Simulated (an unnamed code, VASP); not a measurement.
One calculation of Zr2CO2, two programs

INCAR

```
SYSTEM = Zr2CO2
ALGO     = Normal         ! electronic algorithm
DIPOL    = 0.5 0.5 0.500
EDIFF    = 1E-6           ! SCF threshold, eV
EDIFFG   = -0.01          ! ionic threshold
ENCUT    = 520            ! plane-wave cutoff, eV
GGA      = PE             ! functional
IBRION   = 2              ! ionic algorithm
IDIPOL   = 3            
ISIF     = 2              ! what is computed and relaxed
ISMEAR   = 0              ! smearing method
IVDW     = 12             ! dispersion correction
LASPH    = .True.         ! aspherical terms in the spheres
LCHARG   = .False.        ! write CHGCAR
LDIPOL   = .True.       
LREAL    = .False.        ! projectors in reciprocal space
LWAVE    = .False.        ! write WAVECAR
NELM     = 100            ! most SCF steps
NSW      = 60             ! ionic steps
PREC     = Accurate       ! precision mode
SIGMA    = 0.02           ! smearing width, eV
```

Contents of KPOINTS:

```
k-points
0
Gamma
  12 12 1
  0 0 0
```

POSCAR

```
Zr2CO2
1.0
    3.3551210033      0.0000000000      0.0000000000
   -1.6775605016      2.7672571635      0.0000000000
    0.0000000000      0.0000000000     34.0000000000
Zr C O
2 1 2
Direct
    0.3333333333      0.6666666667      0.5434577247
    0.6666666667      0.3333333333      0.4565422753
    0.0000000000      0.0000000000      0.5000000000
    0.0000000000      0.0000000000      0.5751873716
    0.0000000000      0.0000000000      0.4248126284
```

Input for the unnamed code:

```yaml
crystal:
  lattice:
    - [3.3551210033, 0.0, 0.0]
    - [-1.6775605016, 2.7672571635, 0.0]
    - [0.0, 0.0, 34.0]
  atoms:
    - { symbol: Zr, position: [0.3333333333, 0.6666666667, 0.5434577247] }
    - { symbol: Zr, position: [0.6666666667, 0.3333333333, 0.4565422753] }
    - { symbol: C, position: [0.0, 0.0, 0.5] }
    - { symbol: O, position: [0.0, 0.0, 0.5751873716] }
    - { symbol: O, position: [0.0, 0.0, 0.4248126284] }
  periodic: [true, true, false]
basis:
  ecutwfc: 420
kpoints:
  mp_grid: { grid: [12, 12, 1] }
  band_path:
    path:
      - [0, 0, 0]
      - [0.5, 0, 0]
      - [0.3333333333333, 0.3333333333333, 0]
      - [0, 0, 0]
    npoints: 8
hamiltonian:
  xc: pbe
  dispersion: d3bj
scf:
  occupations: { method: gaussian, width: 0.02 }
output:
  forces: true
  stress: true
  eigenvalues: true
relax:
  adjacent_minimum: "off"
  f_tol: 0.01
  max_steps: 40
```

Change from the starting cell: strain along x +0.050, atoms relaxed.

Alike in both runs: task relaxation of the atoms; functional PBE; dispersion D3(BJ); k mesh 12 × 12 × 1; occupations gaussian, width 0.02 eV; no spin polarisation.

|  | VASP | unnamed code |
| --- | --- | --- |
| version | VASP 6.6.1 | unnamed code |
| potentials or method | VASP PAW PBE potentials, release 64 (Zr_sv, C, O), cutoff 520 eV | scalar-relativistic, plane waves, PAW |
| valence electrons in the cell | 40 | 40 |

```csv
,VASP,unnamed code,unnamed code less VASP
"gap on the k mesh at the Fermi level, each at its own relaxed structure (eV)",0.24,0.24,-0.005
```

The unnamed code's warnings: stress scf threshold loose.

Cost of the runs:

|  | unnamed code | VASP |
| --- | --- | --- |
| wall time | 153 s | not given |
| run on | 1 thread | 1 core |
| processor | not recorded | Intel Xeon Platinum 8559C (Emerald Rapids) |
| launch command | `dft run input.yaml --threads 1 --pin off --max-ram 3072MiB --backend cpu --events-out ev --progress --plain --runs-dir out` | `mpirun -np 1 vasp_std > vasp.out` |

Each time is that of a single run on a shared host, so it is rough. The unnamed code's time covers its whole relaxation, of 8 steps. The unnamed code was a development build.
